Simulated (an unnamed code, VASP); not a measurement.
# TiN in VASP and in the unnamed code

```
Ti N
1.0
     0.00000    2.12050    2.12050
     2.12050    0.00000    2.12050
     2.12050    2.12050    0.00000
Ti N
1 1
Direct
  0.00000 0.00000 0.00000
  0.50000 0.50000 0.50000
```

Alike in both runs: task single point; functional PBEsol; k mesh 8 × 8 × 8; occupations fermi-dirac, width 0.1 eV; collinear spin; Hubbard terms Ti d U = 3.0 eV.

```csv
,VASP,unnamed code
version,VASP 6.6.1,unnamed code
potentials or method,"VASP PAW PBE potentials, release 64 (Ti_sv, N_h)","PAW, plane waves, scalar-relativistic"
plane-wave cutoff (eV),1330,420
valence electrons in the cell,17,17
```

|  | VASP | unnamed code | unnamed code less VASP |
| --- | --- | --- | --- |
| pressure (GPa) | 2.6 | -2.8 | -5.50 |
| net moment per atom (μB) | 0.00 | 0.00 | 0.000 |

VASP's potentials were made for PBE, not for PBEsol. The programs project onto different local orbitals, so the same U acts differently, and such runs can settle in different states. The unnamed code's warnings: filled band counts differ across k points, seeded moment not kept.

Time and hardware:

- unnamed code: 1.6 s of wall time on 2 threads of an Intel Xeon 6975P-C (Granite Rapids), started by `dft run input.yaml --threads 2 --pin off --max-ram 5120MiB --backend cpu --events-out ev --progress --plain --runs-dir out`.

Each time is that of a single run on a shared host, so it is rough. A time includes anything else that the run computed. The unnamed code was a development build. These times show the scale of the cost.
